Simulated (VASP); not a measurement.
# Tl (Pm-3m) in VASP: notebook

Runs on Tl. Level: PBE. Tasks: electric field gradients.

All numbers are computed with VASP 6.6.1; they aren't measurements. Logs are shortened: lines on timing, memory, paths and dates and some standing lists are left out, and cuts for length are marked.

## Step 1: The cell of the first run

It takes space group Pm-3m (No. 221, cubic). Conventional cell: a = 3.273 Å, b = 3.273 Å, c = 3.273 Å, α = 90.00°, β = 90.00°, γ = 90.00°. Tl (site symmetry m-3m) has 6 Tl at 3.27 Å within 4.3 Å.

## Step 2: Electric field gradients, PBE (volume scaled by 1.02)

Input file INCAR:

```
ALGO = Normal
EDIFF = 1E-8
ENCUT = 520
GGA = PE
ISIF = 2
ISMEAR = -1
LASPH = T
LCHARG = F
LEFG = T
LREAL = F
LWAVE = F
NBANDS = 12
NELM = 100
PREC = Accurate
SIGMA = 0.08
```

Input file KPOINTS:

```
k-points
0
Gamma
  13 13 13
```

Input file POSCAR:

```
Tl
1.0
    3.2725387683      0.0000000000      0.0000000000
    0.0000000000      3.2725387683      0.0000000000
    0.0000000000      0.0000000000      3.2725387683
Tl
1
Direct
    0.0000000000      0.0000000000      0.0000000000
```

Potentials or basis: VASP PAW PBE potentials, release 64 (Tl_d).

Started as:

```bash
cat potpaw_PBE.64/Tl_d/POTCAR > POTCAR
mpirun -np 1 vasp_std > vasp.out
```

OUTCAR:

```text
EDIFF = 1E-8
   ENCUT = 520
   GGA = PE
   ISIF = 2
   ISMEAR = -1
   LASPH = T
   LREAL = F
   NELM = 100
   PREC = Accurate

 ion  position               nearest neighbor table
   1  0.000  0.000  0.000-

  LATTYP: Found a simple cubic cell.
 ALAT       =     3.2725387683

  Lattice vectors:

 A1 = (   3.2725387683,   0.0000000000,   0.0000000000)
 A2 = (   0.0000000000,   3.2725387683,   0.0000000000)
 A3 = (   0.0000000000,   0.0000000000,   3.2725387683)

Analysis of symmetry for initial positions (statically):
=====================================================================
 Subroutine PRICEL returns:
 Original cell was already a primitive cell.

 Routine SETGRP: Setting up the symmetry group for a
 simple cubic supercell.

 Subroutine GETGRP returns: Found 48 space group operations
 (whereof 48 operations were pure point group operations)
 out of a pool of 48 trial point group operations.

The static configuration has the point symmetry O_h .

Analysis of symmetry for dynamics (positions and initial velocities):
=====================================================================
 Subroutine PRICEL returns:
 Original cell was already a primitive cell.

 Routine SETGRP: Setting up the symmetry group for a
 simple cubic supercell.

 Subroutine GETGRP returns: Found 48 space group operations
 (whereof 48 operations were pure point group operations)
 out of a pool of 48 trial point group operations.

The dynamic configuration has the point symmetry O_h .

 Subroutine INISYM returns: Found 48 space group operations
 (whereof 48 operations are pure point group operations),
 and found     1 'primitive' translations

----------------------------------------------------------------------------------------

                                     Primitive cell

  volume of cell :      35.0473

  direct lattice vectors                    reciprocal lattice vectors
     3.272538768  0.000000000  0.000000000     0.305573156  0.000000000  0.000000000
     0.000000000  3.272538768  0.000000000     0.000000000  0.305573156  0.000000000
     0.000000000  0.000000000  3.272538768     0.000000000  0.000000000  0.305573156

  length of vectors
     3.272538768  3.272538768  3.272538768     0.305573156  0.305573156  0.305573156

  position of ions in fractional coordinates (direct lattice)
     0.000000000  0.000000000  0.000000000

  ion indices of the primitive-cell ions
   primitive index   ion index
                 1           1

----------------------------------------------------------------------------------------

 KPOINTS: k-points

Automatic generation of k-mesh.
 Grid dimensions read from file:
 generate k-points for:   13   13   13

 Generating k-lattice:

  Cartesian coordinates                     Fractional coordinates (reciprocal lattice)
     0.023505627  0.000000000  0.000000000     0.076923077  0.000000000  0.000000000
     0.000000000  0.023505627  0.000000000     0.000000000  0.076923077  0.000000000
     0.000000000  0.000000000  0.023505627     0.000000000  0.000000000  0.076923077

  Length of vectors
     0.023505627  0.023505627  0.023505627

  Shift w.r.t. Gamma in fractional coordinates (k-lattice)
     0.000000000  0.000000000  0.000000000

 Subroutine IBZKPT returns following result:
 ===========================================

 Found     84 irreducible k-points:

 Following reciprocal coordinates:
            Coordinates               Weight
  0.000000  0.000000  0.000000      1.000000
  0.076923  0.000000  0.000000      6.000000
  0.153846  0.000000  0.000000      6.000000
  0.230769  0.000000  0.000000      6.000000
  0.307692  0.000000  0.000000      6.000000
  0.384615  0.000000  0.000000      6.000000
[... 16 lines left out ...]
  0.307692  0.307692  0.000000     12.000000
  0.384615  0.307692  0.000000     24.000000
 [... further k-points ...]
   k-points           NKPTS =     84   k-points in BZ     NKDIM =     84   number of bands    NBANDS=     12
   number of dos      NEDOS =    301   number of ions     NIONS =      1
   total plane-waves  NPLWV =  13824
   dimension x,y,z NGX =    24 NGY =   24 NGZ =   24
   dimension x,y,z NGXF=    48 NGYF=   48 NGZF=   48
   ions per type =               1
   NGX,Y,Z   is equivalent  to a cutoff of  12.19, 12.19, 12.19 a.u.
   NGXF,Y,Z  is equivalent  to a cutoff of  24.38, 24.38, 24.38 a.u.
 SYSTEM =  unknown system
   PREC   = accura    normal or accurate (medium, high low for compatibility)
   ISTART =      0    job   : 0-new  1-cont  2-samecut
   ICHARG =      2    charge: 1-file 2-atom 10-const
   ISPIN  =      1    spin polarized calculation?
   LNONCOLLINEAR =      F non collinear calculations
   LSORBIT =      F    spin-orbit coupling
   LASPH  =      T    aspherical Exc in radial PAW
   ENCUT  =  520.0 eV  38.22 Ry    6.18 a.u.   6.08  6.08  6.08*2*pi/ulx,y,z
   NELM   =    100;   NELMIN=  2; NELMDL= -5     # of ELM steps
   EDIFF  = 0.1E-07   stopping-criterion for ELM
   LREAL  =      F    real-space projection
   EDIFFG = 0.1E-06   stopping-criterion for IOM
   NSW    =      0    number of steps for IOM
   IBRION =     -1    ionic relax: 0-MD 1-quasi-New 2-CG
   NFREE  =      0    steps in history (QN), initial steepest desc. (CG)
   ISIF   =      2    stress and relaxation
   ISYM   =      2    0-nonsym 1-usesym 2-fastsym
   POTIM  = 0.5000    time-step for ionic-motion
   TEBEG  =    0.0;   TEEND  =   0.0 temperature during run
   PSTRESS=    0.0 pullay stress
   NELECT =      13.0000    total number of electrons
   NUPDOWN=      -1.0000    fix difference up-down
   EMIN   =  10.00;   EMAX   =-10.00  energy-range for DOS
   EFERMI =   0.00;   METHOD = LEGACY
   ISMEAR =    -1;   SIGMA  =   0.08  broadening in eV -4-tet -1-fermi 0-gaus
   EFERMI_NEDOS =   21; number of points for ismear=-14 and -15
   IALGO  =     38    algorithm
   IMIX   =      4    mixing-type and parameters
     AMIX     =   0.40;   BMIX     =  1.00
     AMIX_MAG =   1.60;   BMIX_MAG =  1.00
  volume/ion in A,a.u.               =      35.05       236.51
  Fermi-wavevector in a.u.,A,eV,Ry     =   1.176263  2.222815 18.824952  1.383595
  Thomas-Fermi vector in A             =   2.312630
   LORBIT       =      0    0 simple, 1 ext, 2 COOP (PROOUT), +10 PAW based schemes
   GGA     = PE    functional components
   LHFCALC =     F    Hartree Fock is set to
   AEXX    =    0.0000 exact exchange contribution
   IVDW    =     0    specifies the selected vdW correction
   LEPSILON=     F    determine dielectric tensor
   LRPA    =     F    only Hartree local field effects (RPA)
 non-spin polarized calculation
  energy-cutoff  :      520.00
  volume of cell :       35.05
 maximum number of plane-waves:       957
   NGX = 13   NGY = 13   NGZ = 13

 number of electron      12.9999990 magnetization

 Free energy of the ion-electron system (eV)
  ---------------------------------------------------
  ext. energy  EPLUGINS =         0.00000000
  ---------------------------------------------------
  free energy    TOTEN  =        -2.09513678 eV

  energy without entropy =       -2.07977270  energy(sigma->0) =       -2.08745474

 E-fermi :   4.7913     XC(G=0):  -9.1271

 val. band max:        4.7459959752   @ k =   0.3846   0.2308   0.2308
 cond. band min:       4.7915721097   @ k =   0.4615   0.4615   0.1538
 fundamental gap:      0.0455761345
 Fermi energy:         4.7913108606

 k-point     1 :       0.0000    0.0000    0.0000
  band No.  band energies     occupation
      1      -7.3408      2.00000
      2      -7.3408      2.00000
      3      -6.5151      2.00000
      4      -6.5151      2.00000
      5      -6.5151      2.00000
      6      -4.4456      2.00000
      7      11.0897      0.00000
      8      11.0897      0.00000
      9      11.0897      0.00000
     10      13.6558      0.00000
     11      15.3920      0.00000
     12      15.3920      0.00000

 k-point     2 :       0.0769    0.0000    0.0000
  band No.  band energies     occupation
      1      -7.3377      2.00000
      2      -7.3084      2.00000
      3      -6.5289      2.00000
      4      -6.5289      2.00000
      5      -6.5140      2.00000
      6      -4.3602      2.00000
      7      10.0056      0.00000
      8      11.1933      0.00000
      9      11.1933      0.00000
     10      14.0845      0.00000
     11      15.4223      0.00000
     12      16.2152      0.00000
[... 316 lines left out ...]
 k-point    24 :       0.3846    0.3077    0.0000
  band No.  band energies     occupation
      1      -7.1163      2.00000
      2      -6.9624      2.00000
      3      -6.6997      2.00000
      4      -6.6502      2.00000
      5      -6.5506      2.00000
      6      -1.0994      2.00000
      7       4.4901      1.95472
      8       6.5552      0.00000
      9      11.8400      0.00000
     10      14.7195      0.00000
     11      16.8757      0.00000
     12      19.0209      0.00000

 [... further k-points ...]

------------------------ aborting loop because EDIFF is reached ----------------------------------------

  FORCE on cell =-STRESS in cart. coord.  units (eV):
  Direction    XX          YY          ZZ          XY          YZ          ZX
  --------------------------------------------------------------------------------------
  -------------------------------------------------------------------------------------
  Total       -0.0982452     -0.0982452     -0.0982452      0.0000000      0.0000000      0.0000000
  in kB       -4.4912536     -4.4912536     -4.4912536      0.0000000      0.0000000      0.0000000
  external PRESSURE =      -4.4912536 kB  Pullay stress =       0.0000000 kB

 VOLUME and BASIS-vectors are now :
 -----------------------------------------------------------------------------
  energy-cutoff  :      520.00
  volume of cell :       35.05
      direct lattice vectors                 reciprocal lattice vectors
     3.272538768  0.000000000  0.000000000     0.305573156  0.000000000  0.000000000
     0.000000000  3.272538768  0.000000000     0.000000000  0.305573156  0.000000000
     0.000000000  0.000000000  3.272538768     0.000000000  0.000000000  0.305573156

 POSITION                                       TOTAL-FORCE (eV/Angst)
 -----------------------------------------------------------------------------------
      0.00000      0.00000      0.00000         0.000000      0.000000      0.000000
 -----------------------------------------------------------------------------------
    total drift:                               -0.000000     -0.000000      0.000000

  FREE ENERGIE OF THE ION-ELECTRON SYSTEM (eV)
  ---------------------------------------------------
  free  energy   TOTEN  =        -2.0951367767 eV

  energy  without entropy=       -2.0797727018  energy(sigma->0) =       -2.08745474

 Electric field gradients (V/A^2)
---------------------------------------------------------------------
 ion       V_xx      V_yy      V_zz      V_xy      V_xz      V_yz
---------------------------------------------------------------------
   1       0.000     0.000     0.000    -0.000     0.000     0.000
---------------------------------------------------------------------

 Electric field gradients after diagonalization (V/A^2)
 (convention: |V_zz| > |V_xx| > |V_yy|)
----------------------------------------------------------------------
 ion       V_xx      V_yy      V_zz     asymmetry (V_yy - V_xx)/ V_zz
----------------------------------------------------------------------
   1       0.000     0.000     0.000      -0.310
----------------------------------------------------------------------

           NMR quadrupolar parameters

 Cq : quadrupolar parameter    Cq=e*Q*V_zz/h
 eta: asymmetry parameters     (V_yy - V_xx)/ V_zz
 Q  : nuclear electric quadrupole moment in mb (millibarn)
----------------------------------------------------------------------
 ion       Cq(MHz)       eta       Q (mb)
----------------------------------------------------------------------
   1       0.000      -0.310       1.000
----------------------------------------------------------------------
```

Wall time 16 s (1 thread of Intel Xeon Platinum 8175M at 2.50GHz (Skylake/Cascade Lake), shared host); peak memory 0.15 GiB.

What came out:

```yaml
Free_energy: -2.0951 eV
Pressure: -0.4 GPa
```

Caveat: without QUAD_EFG the Cq values of the log hold for a quadrupole moment of 1 mb, not for the nuclei; spin-orbit coupling is left out, which moves the levels of the heavy elements.

## Step 3: Electric field gradients, PBE (volume scaled by 1.06)

Input file INCAR:

```
  PREC = Accurate
  ENCUT = 520
  EDIFF = 1E-8
  ISMEAR = -1
  SIGMA = 0.08
  LREAL = F
  LASPH = T
  NELM = 60
  ALGO = Normal
  ISIF = 2
  LWAVE = F
  LCHARG = F
  GGA = PE
  LEFG = T
  NBANDS = 12
```

Input file KPOINTS:

```
regular mesh
0
Gamma
  13 13 13
```

Input file POSCAR:

```
Tl
1.0
    3.3147697328      0.0000000000      0.0000000000
    0.0000000000      3.3147697328      0.0000000000
    0.0000000000      0.0000000000      3.3147697328
Tl
1
Direct
    0.0000000000      0.0000000000      0.0000000000
```

Potentials or basis: VASP PAW PBE potentials, release 64 (Tl_d).

Started as:

```bash
cat potpaw_PBE.64/Tl_d/POTCAR > POTCAR
mpirun -np 1 vasp_std > vasp.out
```

OUTCAR:

```text
PREC = Accurate
   ENCUT = 520
   EDIFF = 1E-8
   ISMEAR = -1
   LREAL = F
   LASPH = T
   NELM = 60
   ISIF = 2
   GGA = PE

 ion  position               nearest neighbor table
   1  0.000  0.000  0.000-

  LATTYP: Found a simple cubic cell.
 ALAT       =     3.3147697328

  Lattice vectors:

 A1 = (   3.3147697328,   0.0000000000,   0.0000000000)
 A2 = (   0.0000000000,   3.3147697328,   0.0000000000)
 A3 = (   0.0000000000,   0.0000000000,   3.3147697328)

Analysis of symmetry for initial positions (statically):
=====================================================================
 Subroutine PRICEL returns:
 Original cell was already a primitive cell.

 Routine SETGRP: Setting up the symmetry group for a
 simple cubic supercell.

 Subroutine GETGRP returns: Found 48 space group operations
 (whereof 48 operations were pure point group operations)
 out of a pool of 48 trial point group operations.

The static configuration has the point symmetry O_h .

Analysis of symmetry for dynamics (positions and initial velocities):
=====================================================================
 Subroutine PRICEL returns:
 Original cell was already a primitive cell.

 Routine SETGRP: Setting up the symmetry group for a
 simple cubic supercell.

 Subroutine GETGRP returns: Found 48 space group operations
 (whereof 48 operations were pure point group operations)
 out of a pool of 48 trial point group operations.

The dynamic configuration has the point symmetry O_h .

 Subroutine INISYM returns: Found 48 space group operations
 (whereof 48 operations are pure point group operations),
 and found     1 'primitive' translations

[... 152 lines left out ...]
      4      -6.8410      2.00000
      5      -6.8410      2.00000
      6      -4.5631      2.00000
      7      10.6023      0.00000
      8      10.6023      0.00000
      9      10.6023      0.00000
     10      13.0394      0.00000
     11      14.8167      0.00000
     12      14.8167      0.00000
[... 331 lines left out ...]
 k-point    24 :       0.3846    0.3077    0.0000
  band No.  band energies     occupation
      1      -7.3838      2.00000
      2      -7.2427      2.00000
      3      -7.0080      2.00000
      4      -6.9632      2.00000
      5      -6.8691      2.00000
      6      -1.3783      2.00000
      7       4.1936      1.95089
      8       6.1654      0.00000
      9      11.3952      0.00000
     10      14.0440      0.00000
     11      16.3357      0.00000
     12      18.4603      0.00000

 [... further k-points ...]
[... 5 lines left out ...]
  --------------------------------------------------------------------------------------
  -------------------------------------------------------------------------------------
  Total       -0.2564278     -0.2564278     -0.2564278     -0.0000000      0.0000000     -0.0000000
  in kB      -11.2801685    -11.2801685    -11.2801685     -0.0000000      0.0000000     -0.0000000
  external PRESSURE =     -11.2801685 kB  Pullay stress =       0.0000000 kB

 VOLUME and BASIS-vectors are now :
 -----------------------------------------------------------------------------
  energy-cutoff  :      520.00
  volume of cell :       36.42
      direct lattice vectors                 reciprocal lattice vectors
     3.314769733  0.000000000  0.000000000     0.301680081  0.000000000  0.000000000
     0.000000000  3.314769733  0.000000000     0.000000000  0.301680081  0.000000000
     0.000000000  0.000000000  3.314769733     0.000000000  0.000000000  0.301680081

 POSITION                                       TOTAL-FORCE (eV/Angst)
 -----------------------------------------------------------------------------------
      0.00000      0.00000      0.00000         0.000000      0.000000      0.000000
 -----------------------------------------------------------------------------------
    total drift:                               -0.000000     -0.000000     -0.000000

  FREE ENERGIE OF THE ION-ELECTRON SYSTEM (eV)
  ---------------------------------------------------
  free  energy   TOTEN  =        -2.0888411654 eV

  energy  without entropy=       -2.0730527274  energy(sigma->0) =       -2.08094695

 Electric field gradients (V/A^2)
---------------------------------------------------------------------
 ion       V_xx      V_yy      V_zz      V_xy      V_xz      V_yz
---------------------------------------------------------------------
   1       0.000     0.000    -0.000    -0.000     0.000    -0.000
---------------------------------------------------------------------

 Electric field gradients after diagonalization (V/A^2)
 (convention: |V_zz| > |V_xx| > |V_yy|)
----------------------------------------------------------------------
 ion       V_xx      V_yy      V_zz     asymmetry (V_yy - V_xx)/ V_zz
----------------------------------------------------------------------
   1       0.000     0.000    -0.000       0.028
----------------------------------------------------------------------

           NMR quadrupolar parameters

 Cq : quadrupolar parameter    Cq=e*Q*V_zz/h
 eta: asymmetry parameters     (V_yy - V_xx)/ V_zz
 Q  : nuclear electric quadrupole moment in mb (millibarn)
----------------------------------------------------------------------
 ion       Cq(MHz)       eta       Q (mb)
----------------------------------------------------------------------
   1      -0.000       0.028       1.000
----------------------------------------------------------------------
```

OSZICAR:

```text
N       E                     dE             d eps       ncg     rms          rms(c)
DAV:   1     0.499435148119E+02    0.49944E+02   -0.65832E+03  2128   0.909E+02
DAV:   2    -0.151146027999E+01   -0.51455E+02   -0.50615E+02  2264   0.205E+02
DAV:   3    -0.210063460006E+01   -0.58917E+00   -0.58838E+00  2404   0.201E+01
DAV:   4    -0.210400358840E+01   -0.33690E-02   -0.33687E-02  2256   0.171E+00
DAV:   5    -0.210405513269E+01   -0.51544E-04   -0.51544E-04  2380   0.209E-01    0.140E+00
DAV:   6    -0.209047168141E+01    0.13583E-01   -0.25555E-02  2240   0.142E+00    0.102E+00
DAV:   7    -0.208879824270E+01    0.16734E-02   -0.85833E-03  2276   0.822E-01    0.463E-01
DAV:   8    -0.208883405977E+01   -0.35817E-04   -0.43474E-04  2312   0.170E-01    0.246E-02
DAV:   9    -0.208883822515E+01   -0.41654E-05   -0.71138E-06  2284   0.222E-02    0.871E-03
DAV:  10    -0.208884112433E+01   -0.28992E-05   -0.26119E-06  2252   0.126E-02    0.452E-04
DAV:  11    -0.208884115734E+01   -0.33014E-07   -0.44033E-08  2308   0.130E-03    0.230E-04
DAV:  12    -0.208884116539E+01   -0.80515E-08   -0.51484E-09  1988   0.567E-04
   1 F= -.20888412E+01 E0= -.20809469E+01  d E =-.157884E-01
```

stdout:

```text
POSCAR found type information on POSCAR Tl
 POSCAR found :  1 types and       1 ions
 scaLAPACK will be used
 LDA part: xc-table for (Slater+PW92), standard interpolation
 POSCAR, INCAR and KPOINTS ok, starting setup
 FFT: planning ... GRIDC
 FFT: planning ... GRID_SOFT
 FFT: planning ... GRID
 WAVECAR not read
 entering main loop
ion   1
```

Run time: 38 s. Hardware: 1 thread of Intel Xeon Platinum 8175M at 2.50GHz (Skylake/Cascade Lake), shared host; peak memory 0.17 GiB.

Results:

```
Free energy : -2.0888 eV
Pressure    : -1.1 GPa
```

Caveat: without QUAD_EFG the Cq values of the log hold for a quadrupole moment of 1 mb, not for the nuclei; spin-orbit coupling is left out, which moves the levels of the heavy elements.
